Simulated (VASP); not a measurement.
# Al4C in VASP: a series of runs

Al4C is run at these levels: PBE; tasks: single point.

All numbers are computed with VASP 6.6.1; they aren't measurements. Logs are shortened: lines on timing, memory, paths and dates and some standing lists are left out, and cuts for length are marked.

### Step 1. The cell of the first run

The cell holds a slab with vacuum, 5 atoms: a = 2.857 Å, b = 4.040 Å, c = 19.743 Å, α = 90.00°, β = 90.00°, γ = 90.00°.

### Step 2. Single point, PBE

INCAR reads:

```
ALGO     = Normal         # electronic algorithm
DIPOL    = 0.5 0.5 0.338
EDIFF    = 1E-6           # SCF threshold, eV
ENCUT    = 520            # plane-wave cutoff, eV
GGA      = PE             # functional
GGA_COMPAT= F            
IDIPOL   = 3            
ISIF     = 2              # what is computed and relaxed
ISMEAR   = 0              # smearing method
LASPH    = T              # aspherical terms in the spheres
LCHARG   = F              # write CHGCAR
LDIPOL   = T            
LREAL    = F              # projectors in reciprocal space
LWAVE    = F              # write WAVECAR
NBANDS   = 16             # bands
NELM     = 120            # most SCF steps
NELMDL   = -8           
PREC     = Accurate       # precision mode
SIGMA    = 0.1            # smearing width, eV
```

KPOINTS reads:

```
k-points
0
Gamma
  9 7 1
```

POSCAR reads:

```
Al4C
1.0
    2.8567582919      0.0000000000      0.0000000000
    0.0000000000      4.0400663209      0.0000000000
    0.0000000000      0.0000000000     19.7432786534
Al C
4 1
Direct
    0.5000000000      0.5000000000      0.2026005949
    0.0000000000      0.0000000000      0.2749482111
    0.5000000000      0.5000000000      0.3495466412
    0.0000000000      0.0000000000      0.4175232897
    0.5000000000      0.5000000000      0.4469835516
```

Potentials or basis: VASP PAW PBE potentials, release 64 (Al, C).

On the command line:

```bash
cat potpaw_PBE.64/Al/POTCAR potpaw_PBE.64/C/POTCAR > POTCAR
mpirun -np 1 vasp_std > vasp.out
```

OUTCAR:

```text
EDIFF = 1E-6
   ENCUT = 520
   GGA = PE
   ISIF = 2
   ISMEAR = 0
   LASPH = T
   LREAL = F
   NELM = 120
   NELMDL = -8
   PREC = Accurate

 ion  position               nearest neighbor table
   1  0.500  0.500  0.203-   2 2.86   2 2.86   2 2.86   2 2.86   3 2.90
   2  0.000  0.000  0.275-   4 2.81   1 2.86   1 2.86   1 2.86   1 2.86   3 2.88   3 2.88   3 2.88
                             3 2.88
   3  0.500  0.500  0.350-   5 1.92   4 2.81   4 2.81   4 2.81   4 2.81   2 2.88   2 2.88   2 2.88
                             2 2.88   1 2.90
   4  0.000  0.000  0.418-   5 2.54   5 2.54   5 2.54   5 2.54   3 2.81   3 2.81   3 2.81   3 2.81
                             2 2.81
   5  0.500  0.500  0.447-   3 1.92   4 2.54   4 2.54   4 2.54   4 2.54

  LATTYP: Found a simple orthorhombic cell.
 ALAT       =     2.8567582919
 B/A-ratio  =     1.4142135624
 C/A-ratio  =     6.9110777448

  Lattice vectors:

 A1 = (   2.8567582919,   0.0000000000,   0.0000000000)
 A2 = (   0.0000000000,   4.0400663209,   0.0000000000)
 A3 = (   0.0000000000,   0.0000000000,  19.7432786534)

Analysis of symmetry for initial positions (statically):
=====================================================================
 Subroutine PRICEL returns:
 Original cell was already a primitive cell.

 Routine SETGRP: Setting up the symmetry group for a
 simple orthorhombic supercell.

 Subroutine GETGRP returns: Found  4 space group operations
 (whereof  4 operations were pure point group operations)
 out of a pool of  8 trial point group operations.

The static configuration has the point symmetry C_2v.

Analysis of symmetry for dynamics (positions and initial velocities):
=====================================================================
 Subroutine PRICEL returns:
 Original cell was already a primitive cell.

 Routine SETGRP: Setting up the symmetry group for a
 simple orthorhombic supercell.

 Subroutine GETGRP returns: Found  4 space group operations
 (whereof  4 operations were pure point group operations)
 out of a pool of  8 trial point group operations.

The dynamic configuration has the point symmetry C_2v.

 Subroutine INISYM returns: Found  4 space group operations
 (whereof  4 operations are pure point group operations),
 and found     1 'primitive' translations

----------------------------------------------------------------------------------------

                                     Primitive cell

  volume of cell :     227.8669

  direct lattice vectors                    reciprocal lattice vectors
     2.856758292  0.000000000  0.000000000     0.350047116  0.000000000  0.000000000
     0.000000000  4.040066321  0.000000000     0.000000000  0.247520689  0.000000000
     0.000000000  0.000000000 19.743278653     0.000000000  0.000000000  0.050650149

  length of vectors
     2.856758292  4.040066321 19.743278653     0.350047116  0.247520689  0.050650149

  position of ions in fractional coordinates (direct lattice)
     0.500000000  0.500000000  0.202600595
     0.000000000  0.000000000  0.274948211
     0.500000000  0.500000000  0.349546641
     0.000000000  0.000000000  0.417523290
     0.500000000  0.500000000  0.446983552

  ion indices of the primitive-cell ions
   primitive index   ion index
                 1           1
                 2           2
                 3           3
                 4           4
                 5           5

----------------------------------------------------------------------------------------

 KPOINTS: k-points

Automatic generation of k-mesh.
 Grid dimensions read from file:
 generate k-points for:    9    7    1

 Generating k-lattice:

  Cartesian coordinates                     Fractional coordinates (reciprocal lattice)
     0.038894124  0.000000000  0.000000000     0.111111111  0.000000000  0.000000000
     0.000000000  0.035360098  0.000000000     0.000000000  0.142857143  0.000000000
     0.000000000  0.000000000  0.050650149     0.000000000  0.000000000  1.000000000

  Length of vectors
     0.038894124  0.035360098  0.050650149

  Shift w.r.t. Gamma in fractional coordinates (k-lattice)
     0.000000000  0.000000000  0.000000000

 Subroutine IBZKPT returns following result:
 ===========================================

 Found     20 irreducible k-points:

 Following reciprocal coordinates:
            Coordinates               Weight
  0.000000  0.000000  0.000000      1.000000
  0.111111  0.000000  0.000000      2.000000
  0.222222  0.000000  0.000000      2.000000
  0.333333  0.000000  0.000000      2.000000
  0.444444  0.000000  0.000000      2.000000
  0.000000  0.142857  0.000000      2.000000
[... 12 lines left out ...]
  0.333333  0.428571  0.000000      4.000000
  0.444444  0.428571  0.000000      4.000000
   k-points           NKPTS =     20   k-points in BZ     NKDIM =     20   number of bands    NBANDS=     16
   number of dos      NEDOS =    301   number of ions     NIONS =      5
   total plane-waves  NPLWV = 108000
   dimension x,y,z NGX =    24 NGY =   30 NGZ =  150
   dimension x,y,z NGXF=    48 NGYF=   60 NGZF=  300
   ions per type =               4   1
   NGX,Y,Z   is equivalent  to a cutoff of  13.97, 12.34, 12.63 a.u.
   NGXF,Y,Z  is equivalent  to a cutoff of  27.93, 24.69, 25.26 a.u.
 SYSTEM =  unknown system
   PREC   = accura    normal or accurate (medium, high low for compatibility)
   ISTART =      0    job   : 0-new  1-cont  2-samecut
   ICHARG =      2    charge: 1-file 2-atom 10-const
   ISPIN  =      1    spin polarized calculation?
   LNONCOLLINEAR =      F non collinear calculations
   LSORBIT =      F    spin-orbit coupling
   LASPH  =      T    aspherical Exc in radial PAW
   ENCUT  =  520.0 eV  38.22 Ry    6.18 a.u.   5.31  7.51 36.71*2*pi/ulx,y,z
   NELM   =    120;   NELMIN=  2; NELMDL= -8     # of ELM steps
   EDIFF  = 0.1E-05   stopping-criterion for ELM
   LREAL  =      F    real-space projection
   EDIFFG = 0.1E-04   stopping-criterion for IOM
   NSW    =      0    number of steps for IOM
   IBRION =     -1    ionic relax: 0-MD 1-quasi-New 2-CG
   NFREE  =      0    steps in history (QN), initial steepest desc. (CG)
   ISIF   =      2    stress and relaxation
   ISYM   =      2    0-nonsym 1-usesym 2-fastsym
   POTIM  = 0.5000    time-step for ionic-motion
   TEBEG  =    0.0;   TEEND  =   0.0 temperature during run
   PSTRESS=    0.0 pullay stress
   NELECT =      16.0000    total number of electrons
   NUPDOWN=      -1.0000    fix difference up-down
   EMIN   =  10.00;   EMAX   =-10.00  energy-range for DOS
   EFERMI =   0.00;   METHOD = LEGACY
   ISMEAR =     0;   SIGMA  =   0.10  broadening in eV -4-tet -1-fermi 0-gaus
   EFERMI_NEDOS =   21; number of points for ismear=-14 and -15
   IALGO  =     38    algorithm
   IMIX   =      4    mixing-type and parameters
     AMIX     =   0.40;   BMIX     =  1.00
     AMIX_MAG =   1.60;   BMIX_MAG =  1.00
  volume/ion in A,a.u.               =      45.57       307.54
  Fermi-wavevector in a.u.,A,eV,Ry     =   0.675390  1.276301  6.206314  0.456151
  Thomas-Fermi vector in A             =   1.752391
   LORBIT       =      0    0 simple, 1 ext, 2 COOP (PROOUT), +10 PAW based schemes
   GGA     = PE    functional components
   LHFCALC =     F    Hartree Fock is set to
   AEXX    =    0.0000 exact exchange contribution
   IVDW    =     0    specifies the selected vdW correction
   LEPSILON=     F    determine dielectric tensor
   LRPA    =     F    only Hartree local field effects (RPA)
 non-spin polarized calculation
 Gauss-broadening in eV      SIGMA  =   0.10
  energy-cutoff  :      520.00
  volume of cell :      227.87
 maximum number of plane-waves:      6163
 NGX is ok and might be reduce to    24
   NGX = 11   NGY = 15   NGZ = 73

 number of electron      16.0000000 magnetization

 dipolmoment           0.000000      0.000000      0.112378 electrons x Angstroem

 Free energy of the ion-electron system (eV)
  ---------------------------------------------------
  ext. energy  EPLUGINS =         0.00000000
  ---------------------------------------------------
  free energy    TOTEN  =       -19.85183547 eV

  energy without entropy =      -19.84099779  energy(sigma->0) =      -19.84641663

 E-fermi :  -0.6942     XC(G=0):  -4.2673

 val. band max:       -0.7170947475   @ k =   0.3333   0.2857   0.0000
 cond. band min:      -0.6093166309   @ k =   0.0000   0.1429   0.0000
 fundamental gap:      0.1077781166
 Fermi energy:        -0.6942158411

 k-point     1 :       0.0000    0.0000    0.0000
  band No.  band energies     occupation
      1     -12.8200      2.00000
      2     -10.1484      2.00000
      3      -7.0265      2.00000
      4      -4.2015      2.00000
      5      -3.6220      2.00000
      6      -3.0902      2.00000
[... 8 lines left out ...]
     15       4.4445      0.00000
     16       5.1149      0.00000

 k-point     2 :       0.1111    0.0000    0.0000
  band No.  band energies     occupation
      1     -12.6376      2.00000
      2      -9.9394      2.00000
      3      -6.8301      2.00000
      4      -4.0269      2.00000
      5      -3.4360      2.00000
      6      -2.9414      2.00000
[... 8 lines left out ...]
     15       4.1648      0.00000
     16       4.6176      0.00000

 k-point     3 :       0.2222    0.0000    0.0000
  band No.  band energies     occupation
      1     -12.1084      2.00000
      2      -9.3195      2.00000
      3      -6.2658      2.00000
      4      -3.5204      2.00000
      5      -2.9860      2.00000
      6      -2.8512      2.00000
[... 8 lines left out ...]
     15       4.2227      0.00000
     16       4.5148      0.00000

 k-point     4 :       0.3333    0.0000    0.0000
  band No.  band energies     occupation
      1     -11.3117      2.00000
      2      -8.3244      2.00000
      3      -5.6179      2.00000
      4      -4.1992      2.00000
      5      -2.7622      2.00000
      6      -2.4080      2.00000
[... 8 lines left out ...]
     15       4.1546      0.00000
     16       4.4758      0.00000

 k-point     5 :       0.4444    0.0000    0.0000
  band No.  band energies     occupation
      1     -10.5357      2.00000
      2      -7.2221      2.00000
      3      -6.0955      2.00000
      4      -4.5316      2.00000
      5      -3.4429      2.00000
      6      -2.0412      2.00000
[... 8 lines left out ...]
     15       3.2355      0.00000
     16       3.5845      0.00000

 k-point     6 :       0.0000    0.1429    0.0000
  band No.  band energies     occupation
      1     -12.6906      2.00000
      2      -9.9921      2.00000
      3      -6.9986      2.00000
      4      -5.4861      2.00000
      5      -3.8128      2.00000
      6      -3.1944      2.00000
[... 8 lines left out ...]
     15       4.4056      0.00000
     16       4.9448      0.00000
[... 191 lines left out ...]
 k-point    17 :       0.1111    0.4286    0.0000
  band No.  band energies     occupation
      1     -11.8028      2.00000
      2      -8.9369      2.00000
      3      -7.9888      2.00000
      4      -6.5265      2.00000
      5      -5.2547      2.00000
      6      -3.3449      2.00000
[... 8 lines left out ...]
     15       5.1979      0.00000
     16       5.8506      0.00000

 k-point    18 :       0.2222    0.4286    0.0000
  band No.  band energies     occupation
      1     -11.3369      2.00000
      2      -8.3064      2.00000
      3      -7.3537      2.00000
      4      -5.9085      2.00000
      5      -4.6849      2.00000
      6      -2.7874      2.00000
[... 8 lines left out ...]
     15       4.6016      0.00000
     16       5.1960      0.00000

 k-point    19 :       0.3333    0.4286    0.0000
  band No.  band energies     occupation
      1     -10.6580      2.00000
      2      -7.2785      2.00000
      3      -6.3246      2.00000
      4      -4.9442      2.00000
      5      -4.1523      2.00000
      6      -3.1364      2.00000
[... 8 lines left out ...]
     15       3.7965      0.00000
     16       5.0550      0.00000

 k-point    20 :       0.4444    0.4286    0.0000
  band No.  band energies     occupation
      1     -10.0439      2.00000
      2      -5.9935      2.00000
      3      -5.3487      2.00000
      4      -4.6288      2.00000
      5      -3.8878      2.00000
      6      -3.3884      2.00000
[... 8 lines left out ...]
     15       3.5943      0.00000
     16       4.2861      0.00000

------------------------ aborting loop because EDIFF is reached ----------------------------------------

 vacuum level on the upper side and lower side of the slab       (xc-potential included)         0.845        -0.869

  FORCE on cell =-STRESS in cart. coord.  units (eV):
  Direction    XX          YY          ZZ          XY          YZ          ZX
  --------------------------------------------------------------------------------------
  -------------------------------------------------------------------------------------
  Total       -2.8178507     -6.7075122      1.3446087      0.0000000      0.0000000      0.0000000
  in kB      -19.8128658    -47.1618448      9.4542096      0.0000000      0.0000000      0.0000000
  external PRESSURE =     -19.1735003 kB  Pullay stress =       0.0000000 kB

 VOLUME and BASIS-vectors are now :
 -----------------------------------------------------------------------------
  energy-cutoff  :      520.00
  volume of cell :      227.87
      direct lattice vectors                 reciprocal lattice vectors
     2.856758292  0.000000000  0.000000000     0.350047116  0.000000000  0.000000000
     0.000000000  4.040066321  0.000000000     0.000000000  0.247520689  0.000000000
     0.000000000  0.000000000 19.743278653     0.000000000  0.000000000  0.050650149

 POSITION                                       TOTAL-FORCE (eV/Angst)
 -----------------------------------------------------------------------------------
      1.42838      2.02003      4.00000         0.000000      0.000000      0.296267
      0.00000      0.00000      5.42838         0.000000      0.000000     -0.045593
      1.42838      2.02003      6.90120         0.000000      0.000000     -1.831269
      0.00000      0.00000      8.24328         0.000000      0.000000      1.548950
      1.42838      2.02003      8.82492         0.000000      0.000000      0.031644
 -----------------------------------------------------------------------------------
    total drift:                                0.000000     -0.000000      0.000030

  FREE ENERGIE OF THE ION-ELECTRON SYSTEM (eV)
  ---------------------------------------------------
  free  energy   TOTEN  =       -19.8518354733 eV

  energy  without entropy=      -19.8409977913  energy(sigma->0) =      -19.84641663

 vacuum level on the upper side and lower side of the slab         4.931         3.167
```

It took 71 s on 1 thread of Intel Xeon 6975P-C (Granite Rapids), shared host; peak memory 0.33 GiB.

Results:

```yaml
Free_energy: -19.8518 eV
Largest_force: 1.831 eV/Å
Band_gap_on_the_k_mesh: zero (band 8 reaches 0.12 eV, above the bottom of band 9 at -1.20 eV)
```

Forces in eV/Å, atoms in the order of the input:
```
Al   0.000  0.000  0.296
Al   0.000  0.000 -0.046
Al   0.000  0.000 -1.831
Al   0.000  0.000  1.549
C    0.000  0.000  0.032
```

### Step 3. Single point, PBE

INCAR reads:

```
PREC = Accurate ; ENCUT = 520
EDIFF = 1E-6 ; ISMEAR = 0
SIGMA = 0.1 ; LREAL = F
LASPH = T ; NELM = 120
ALGO = Normal ; ISIF = 2
LWAVE = F ; LCHARG = F
LDIPOL = T ; IDIPOL = 3
DIPOL = 0.5 0.5 0.333 ; GGA = PE
NBANDS = 16 ; GGA_COMPAT = F
NELMDL = -8
```

KPOINTS reads:

```
Automatic mesh
0
Gamma
  9 7 1
```

POSCAR: that of step 2 with these lines changed.

```diff
@@ -12,2 +12,2 @@
     0.0000000000      0.0000000000      0.4175232897
-    0.5000000000      0.5000000000      0.4469835516
+    0.0000000000      0.5000000000      0.4211408544
```

Potentials or basis: VASP PAW PBE potentials, release 64 (Al, C).

On the command line:

```bash
cat potpaw_PBE.64/Al/POTCAR potpaw_PBE.64/C/POTCAR > POTCAR
mpirun -np 1 vasp_std > vasp.out
```

Run time: 66 s. Hardware: 1 thread of Intel Xeon 6975P-C (Granite Rapids), shared host; peak memory 0.34 GiB.

It converged, with:

* Free energy: -21.1191 eV
* Largest force: 0.552 eV/Å
* Band gap on the k mesh: zero (band 8 reaches 0.41 eV, above the bottom of band 9 at -1.23 eV)

Forces in eV/Å, atoms in the order of the input:
```
Al   0.000  0.000  0.423
Al   0.000  0.000 -0.552
Al   0.000  0.000 -0.168
Al   0.000  0.000  0.283
C    0.000  0.000  0.014
```

Levels at points of the mesh, in eV from the Fermi level:
```
           k point  band 4  band 5  band 6  band 7  band 8  band 9  band 10  band 11  band 12  band 13
(0.00, 0.00, 0.00)   -4.55   -3.25   -2.15   -1.14    0.33    0.72     1.15     2.42     2.93     3.86
```
